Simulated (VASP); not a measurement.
# BeTe in VASP: a series of runs

BeTe is run at these levels: PBE, r2SCAN, HSE06; tasks: single point.

All numbers are computed with VASP 6.6.1; they aren't measurements. Logs are shortened: lines on timing, memory, paths and dates and some standing lists are left out, and cuts for length are marked.

## (1) The cell of the first run

Symmetry: R3m, No. 160, trigonal system. The conventional cell has a = 3.980 Å, b = 3.980 Å, c = 9.819 Å, α = 90.00°, β = 90.00°, γ = 120.00°. Be (site symmetry 3m) has 4 Te at 2.44 to 2.45 Å within 3.2 Å. Te (site symmetry 3m) has 4 Be at 2.44 to 2.45 Å within 3.2 Å.

## (2) Single point, PBE (epitaxial 111 strain -0.5%)

File INCAR:

```
SYSTEM = BeTe
PREC = Accurate
ENCUT = 520
EDIFF = 1E-6
ISMEAR = -1
SIGMA = 0.02
LREAL = .FALSE.
LASPH = .TRUE.
NELM = 80
ALGO = Normal
ISIF = 2
LWAVE = .FALSE.
LCHARG = .FALSE.
GGA = PE
NBANDS = 11
```

File KPOINTS:

```
Automatic mesh
0
G
  8 8 8
  0 0 0
```

File POSCAR:

```
BeTe
1.0
    0.0133992450      2.8278797543      2.8278797543
    2.8278797543      0.0133992450      2.8278797543
    2.8278797543      2.8278797543      0.0133992450
Be Te
1 1
Direct
    0.0002644529      0.0002644529      0.0002644529
    0.2497355471      0.2497355471      0.2497355471
```

Potentials or basis: VASP PAW PBE potentials, release 64 (Be, Te).

Launch:

```
> cat potpaw_PBE.64/Be/POTCAR potpaw_PBE.64/Te/POTCAR > POTCAR
> mpirun -np 1 vasp_std > vasp.out
```

OUTCAR:

```text
SYSTEM = BeTe
   PREC = Accurate
   ENCUT = 520
   EDIFF = 1E-6
   ISMEAR = -1
   LREAL = .FALSE.
   LASPH = .TRUE.
   NELM = 80
   ISIF = 2
   GGA = PE

 ion  position               nearest neighbor table
   1  0.000  0.000  0.000-   2 2.44   2 2.44   2 2.44   2 2.45
   2  0.250  0.250  0.250-   1 2.44   1 2.44   1 2.44   1 2.45

  LATTYP: Found a trigonal (rhomboedric) cell.
 ALAT       =     3.9992483480
 COS(alpha) =     0.5047325996

  Lattice vectors:

 A1 = (   0.0133992450,   2.8278797543,   2.8278797543)
 A2 = (   2.8278797543,   0.0133992450,   2.8278797543)
 A3 = (   2.8278797543,   2.8278797543,   0.0133992450)

Analysis of symmetry for initial positions (statically):
=====================================================================
 Subroutine PRICEL returns:
 Original cell was already a primitive cell.

 Routine SETGRP: Setting up the symmetry group for a
 trigonal (rhombohedral) supercell.

 Subroutine GETGRP returns: Found  6 space group operations
 (whereof  6 operations were pure point group operations)
 out of a pool of 12 trial point group operations.

The static configuration has the point symmetry C_3v.

Analysis of symmetry for dynamics (positions and initial velocities):
=====================================================================
 Subroutine PRICEL returns:
 Original cell was already a primitive cell.

 Routine SETGRP: Setting up the symmetry group for a
 trigonal (rhombohedral) supercell.

 Subroutine GETGRP returns: Found  6 space group operations
 (whereof  6 operations were pure point group operations)
 out of a pool of 12 trial point group operations.

The dynamic configuration has the point symmetry C_3v.

 Subroutine INISYM returns: Found  6 space group operations
 (whereof  6 operations are pure point group operations),
 and found     1 'primitive' translations

----------------------------------------------------------------------------------------

                                     Primitive cell

  volume of cell :      44.9071

  direct lattice vectors                    reciprocal lattice vectors
     0.013399245  2.827879754  2.827879754    -0.178072566  0.177232790  0.177232790
     2.827879754  0.013399245  2.827879754     0.177232790 -0.178072566  0.177232790
     2.827879754  2.827879754  0.013399245     0.177232790  0.177232790 -0.178072566

  length of vectors
     3.999248348  3.999248348  3.999248348     0.307461807  0.307461807  0.307461807

  position of ions in fractional coordinates (direct lattice)
     0.000264453  0.000264453  0.000264453
     0.249735547  0.249735547  0.249735547

  ion indices of the primitive-cell ions
   primitive index   ion index
                 1           1
                 2           2

----------------------------------------------------------------------------------------

 KPOINTS: Automatic mesh

Automatic generation of k-mesh.
 Grid dimensions read from file:
 generate k-points for:    8    8    8

 Generating k-lattice:

  Cartesian coordinates                     Fractional coordinates (reciprocal lattice)
    -0.022259071  0.022154099  0.022154099     0.125000000  0.000000000 -0.000000000
     0.022154099 -0.022259071  0.022154099     0.000000000  0.125000000 -0.000000000
     0.022154099  0.022154099 -0.022259071     0.000000000  0.000000000  0.125000000

  Length of vectors
     0.038432726  0.038432726  0.038432726

  Shift w.r.t. Gamma in fractional coordinates (k-lattice)
     0.000000000  0.000000000  0.000000000

 Subroutine IBZKPT returns following result:
 ===========================================

 Found     65 irreducible k-points:

 Following reciprocal coordinates:
            Coordinates               Weight
  0.000000  0.000000  0.000000      1.000000
  0.125000  0.000000  0.000000      6.000000
  0.250000  0.000000  0.000000      6.000000
  0.375000 -0.000000 -0.000000      6.000000
  0.500000  0.000000  0.000000      3.000000
  0.125000  0.125000  0.000000      6.000000
[... 16 lines left out ...]
  0.250000  0.125000  0.125000      6.000000
  0.375000  0.125000  0.125000      6.000000
 [... further k-points ...]
   k-points           NKPTS =     65   k-points in BZ     NKDIM =     65   number of bands    NBANDS=     11
   number of dos      NEDOS =    301   number of ions     NIONS =      2
   total plane-waves  NPLWV =  27000
   dimension x,y,z NGX =    30 NGY =   30 NGZ =   30
   dimension x,y,z NGXF=    60 NGYF=   60 NGZF=   60
   ions per type =               1   1
   NGX,Y,Z   is equivalent  to a cutoff of  12.47, 12.47, 12.47 a.u.
   NGXF,Y,Z  is equivalent  to a cutoff of  24.94, 24.94, 24.94 a.u.
 SYSTEM =  BeTe
   PREC   = accura    normal or accurate (medium, high low for compatibility)
   ISTART =      0    job   : 0-new  1-cont  2-samecut
   ICHARG =      2    charge: 1-file 2-atom 10-const
   ISPIN  =      1    spin polarized calculation?
   LNONCOLLINEAR =      F non collinear calculations
   LSORBIT =      F    spin-orbit coupling
   LASPH  =      T    aspherical Exc in radial PAW
   ENCUT  =  520.0 eV  38.22 Ry    6.18 a.u.   7.44  7.44  7.44*2*pi/ulx,y,z
   NELM   =     80;   NELMIN=  2; NELMDL= -5     # of ELM steps
   EDIFF  = 0.1E-05   stopping-criterion for ELM
   LREAL  =      F    real-space projection
   EDIFFG = 0.1E-04   stopping-criterion for IOM
   NSW    =      0    number of steps for IOM
   IBRION =     -1    ionic relax: 0-MD 1-quasi-New 2-CG
   NFREE  =      0    steps in history (QN), initial steepest desc. (CG)
   ISIF   =      2    stress and relaxation
   ISYM   =      2    0-nonsym 1-usesym 2-fastsym
   POTIM  = 0.5000    time-step for ionic-motion
   TEBEG  =    0.0;   TEEND  =   0.0 temperature during run
   PSTRESS=    0.0 pullay stress
   NELECT =       8.0000    total number of electrons
   NUPDOWN=      -1.0000    fix difference up-down
   EMIN   =  10.00;   EMAX   =-10.00  energy-range for DOS
   EFERMI =   0.00;   METHOD = LEGACY
   ISMEAR =    -1;   SIGMA  =   0.02  broadening in eV -4-tet -1-fermi 0-gaus
   EFERMI_NEDOS =   21; number of points for ismear=-14 and -15
   IALGO  =     38    algorithm
   IMIX   =      4    mixing-type and parameters
     AMIX     =   0.40;   BMIX     =  1.00
     AMIX_MAG =   1.60;   BMIX_MAG =  1.00
  volume/ion in A,a.u.               =      22.45       151.52
  Fermi-wavevector in a.u.,A,eV,Ry     =   0.921156  1.740732 11.544926  0.848528
  Thomas-Fermi vector in A             =   2.046541
   LORBIT       =      0    0 simple, 1 ext, 2 COOP (PROOUT), +10 PAW based schemes
   GGA     = PE    functional components
   LHFCALC =     F    Hartree Fock is set to
   AEXX    =    0.0000 exact exchange contribution
   IVDW    =     0    specifies the selected vdW correction
   LEPSILON=     F    determine dielectric tensor
   LRPA    =     F    only Hartree local field effects (RPA)
 non-spin polarized calculation
  energy-cutoff  :      520.00
  volume of cell :       44.91
 maximum number of plane-waves:      1243
 NGX is ok and might be reduce to    30
   NGX = 15   NGY = 15   NGZ = 15

 number of electron       8.0000000 magnetization

 Free energy of the ion-electron system (eV)
  ---------------------------------------------------
  ext. energy  EPLUGINS =         0.00000000
  ---------------------------------------------------
  free energy    TOTEN  =        -7.62247716 eV

  energy without entropy =       -7.62247716  energy(sigma->0) =       -7.62247716

 E-fermi :   5.5101     XC(G=0):  -9.0347

 val. band max:        5.0529356255   @ k =   0.0000   0.0000   0.0000
 cond. band min:       7.0204504246   @ k =   0.5000   0.5000   0.0000
 fundamental gap:      1.9675147991
 Fermi energy:         5.5100857702

 k-point     1 :       0.0000    0.0000    0.0000
  band No.  band energies     occupation
      1      -7.2261      2.00000
      2       4.9987      2.00000
      3       5.0529      2.00000
      4       5.0529      2.00000
      5       8.5863      0.00000
      6       8.6722      0.00000
      7       8.6722      0.00000
      8       8.8337      0.00000
      9      13.3442      0.00000
     10      15.2683      0.00000
     11      15.2683      0.00000

 k-point     2 :       0.1250    0.0000    0.0000
  band No.  band energies     occupation
      1      -7.0789      2.00000
      2       3.7405      2.00000
      3       4.7729      2.00000
      4       4.8158      2.00000
      5       8.5485      0.00000
      6       8.9578      0.00000
      7       9.0141      0.00000
      8      10.1297      0.00000
      9      13.7733      0.00000
     10      14.3219      0.00000
     11      14.3587      0.00000

 k-point     3 :       0.2500    0.0000    0.0000
  band No.  band energies     occupation
      1      -6.6727      2.00000
      2       1.7442      2.00000
      3       4.3405      2.00000
      4       4.3734      2.00000
      5       8.3205      0.00000
      6       9.4900      0.00000
      7       9.5379      0.00000
      8      12.0447      0.00000
      9      14.0150      0.00000
     10      14.0927      0.00000
     11      14.1025      0.00000

 k-point     4 :       0.3750   -0.0000   -0.0000
  band No.  band energies     occupation
      1      -6.1562      2.00000
      2       0.1657      2.00000
      3       4.0081      2.00000
      4       4.0330      2.00000
      5       8.1410      0.00000
      6       9.6296      0.00000
      7       9.6670      0.00000
      8      12.8778      0.00000
      9      14.7650      0.00000
     10      15.0662      0.00000
     11      15.1625      0.00000

 k-point     5 :       0.5000    0.0000    0.0000
  band No.  band energies     occupation
      1      -5.8868      2.00000
      2      -0.4688      2.00000
      3       3.8888      2.00000
      4       3.9107      2.00000
      5       8.0772      0.00000
      6       9.6005      0.00000
      7       9.6360      0.00000
      8      12.8448      0.00000
      9      15.9457      0.00000
     10      16.4710      0.00000
     11      16.5966      0.00000
[... 211 lines left out ...]
 k-point    21 :       0.5000    0.5000    0.0000
  band No.  band energies     occupation
      1      -5.4084      2.00000
      2      -0.0510      2.00000
      3       2.3844      2.00000
      4       2.4374      2.00000
      5       7.0205      0.00000
      6       7.7103      0.00000
      7      14.6916      0.00000
      8      14.7144      0.00000
      9      16.5526      0.00000
     10      17.9789      0.00000
     11      18.4330      0.00000

 k-point    22 :       0.1250    0.1250    0.1250
  band No.  band energies     occupation
      1      -7.0819      2.00000
      2       3.6889      2.00000
      3       4.8248      2.00000
      4       4.8248      2.00000
      5       8.6002      0.00000
      6       9.0068      0.00000
      7       9.0068      0.00000
      8      10.0574      0.00000
      9      13.7570      0.00000
     10      14.3674      0.00000
     11      14.3674      0.00000

 k-point    23 :       0.2500    0.1250    0.1250
  band No.  band energies     occupation
      1      -6.8488      2.00000
      2       2.7515      2.00000
      3       3.7642      2.00000
      4       4.7803      2.00000
      5       8.9860      0.00000
      6       9.1240      0.00000
      7       9.4916      0.00000
      8      10.9981      0.00000
      9      13.3860      0.00000
     10      14.1299      0.00000
     11      14.8833      0.00000

 k-point    24 :       0.3750    0.1250    0.1250
  band No.  band energies     occupation
      1      -6.3958      2.00000
      2       1.1948      2.00000
      3       3.1287      2.00000
      4       4.3373      2.00000
      5       8.8912      0.00000
      6       9.6686      0.00000
      7       9.9643      0.00000
      8      11.8742      0.00000
      9      13.4166      0.00000
     10      14.7865      0.00000
     11      15.9363      0.00000

 [... further k-points ...]

------------------------ aborting loop because EDIFF is reached ----------------------------------------

  FORCE on cell =-STRESS in cart. coord.  units (eV):
  Direction    XX          YY          ZZ          XY          YZ          ZX
  --------------------------------------------------------------------------------------
  -------------------------------------------------------------------------------------
  Total        0.2254887      0.2254887      0.2254887     -0.0682538     -0.0682538     -0.0682538
  in kB        8.0448940      8.0448940      8.0448940     -2.4351309     -2.4351309     -2.4351309
  external PRESSURE =       8.0448940 kB  Pullay stress =       0.0000000 kB

 VOLUME and BASIS-vectors are now :
 -----------------------------------------------------------------------------
  energy-cutoff  :      520.00
  volume of cell :       44.91
      direct lattice vectors                 reciprocal lattice vectors
     0.013399245  2.827879754  2.827879754    -0.178072566  0.177232790  0.177232790
     2.827879754  0.013399245  2.827879754     0.177232790 -0.178072566  0.177232790
     2.827879754  2.827879754  0.013399245     0.177232790  0.177232790 -0.178072566

 POSITION                                       TOTAL-FORCE (eV/Angst)
 -----------------------------------------------------------------------------------
      0.00150      0.00150      0.00150         0.001434      0.001434      0.001434
      1.41579      1.41579      1.41579        -0.001434     -0.001434     -0.001434
 -----------------------------------------------------------------------------------
    total drift:                               -0.000040     -0.000040     -0.000040

  FREE ENERGIE OF THE ION-ELECTRON SYSTEM (eV)
  ---------------------------------------------------
  free  energy   TOTEN  =        -7.6224771600 eV

  energy  without entropy=       -7.6224771600  energy(sigma->0) =       -7.62247716
```

Run time: 13 s. Hardware: 1 thread of Intel Xeon 6975P-C (Granite Rapids), shared host; peak memory 0.19 GiB.

Results:

| Property | Result |
| --- | --- |
| Free energy | -7.6225 eV |
| Pressure | 0.8 GPa |
| Band gap on the k mesh | 1.97 eV (least direct gap 3.53 eV) |

Forces on the atoms (eV/Å):
```
Be   0.001  0.001  0.001
Te  -0.001 -0.001 -0.001
```

Stress tensor (GPa, compression positive):
```
 0.80 -0.24 -0.24
-0.24  0.80 -0.24
-0.24 -0.24  0.80
```

Caveat: the cell differs from its parent crystal (epitaxial 111 strain -0.5%); spin-orbit coupling is left out, which moves the levels of the heavy elements. A k mesh can miss the band edges.

## (3) Single point, r2SCAN (epitaxial 111 strain -0.5%)

POSCAR is that of step 2.

File INCAR.step1:

```
PREC = Accurate ; ENCUT = 520
ISMEAR = 0 ; SIGMA = 0.01
LREAL = F ; LASPH = T
NELM = 60 ; NBANDS = 11
GGA = PE ; ALGO = Normal
EDIFF = 1E-4 ; LWAVE = T
LCHARG = F
```

File INCAR.step2:

```
PREC = Accurate ; ENCUT = 520
EDIFF = 1E-6 ; ISMEAR = 0
SIGMA = 0.01 ; LREAL = F
LASPH = T ; NELM = 60
ALGO = Normal ; ISIF = 2
LWAVE = F ; LCHARG = T
METAGGA = R2SCAN ; LMIXTAU = T
LELF = T ; LVHAR = T
NBANDS = 11 ; ISTART = 1
```

File KPOINTS:

```
regular mesh
0
Gamma
  8 8 8
```

Potentials or basis: VASP PAW PBE potentials, release 64 (Be, Te).

Launch:

```
> cat potpaw_PBE.64/Be/POTCAR potpaw_PBE.64/Te/POTCAR > POTCAR
> cp INCAR.step1 INCAR
> mpirun -np 1 vasp_std > vasp.out
> cp INCAR.step2 INCAR
> mpirun -np 1 vasp_std > vasp.out
```

Wall time 44 s (1 thread of Intel Xeon 6975P-C (Granite Rapids), shared host); peak memory 0.19 GiB.

The run converged. Its results:

| Property | Result |
| --- | --- |
| Free energy | -30.6835 eV |
| Pressure | 0.7 GPa |
| Band gap on the k mesh | 2.33 eV (least direct gap 3.95 eV) |

Stress tensor (GPa, compression positive):
```
 0.65 -0.25 -0.25
-0.25  0.65 -0.25
-0.25 -0.25  0.65
```

Levels at points of the mesh, in eV from the valence-band top:
```csv
k point,band 2,band 3,band 4,band 5,band 6,band 7
"(0.00, 0.00, 0.00)",-0.06,0.00,0.00,3.95,4.03,4.03
"(0.50, 0.00, 0.00)",-5.75,-1.21,-1.18,3.50,4.97,5.01
"(0.50, 0.50, 0.00)",-5.33,-2.77,-2.72,2.33,2.98,10.50
"(0.50, 0.50, 0.50)",-5.75,-1.14,-1.14,3.58,5.03,5.03
```

Caveat: the cell differs from its parent crystal (epitaxial 111 strain -0.5%); the PAW data sets were made with another functional, which shifts forces and pressure a little; spin-orbit coupling is left out, which moves the levels of the heavy elements.

(Part 1 of 2 ends here.)
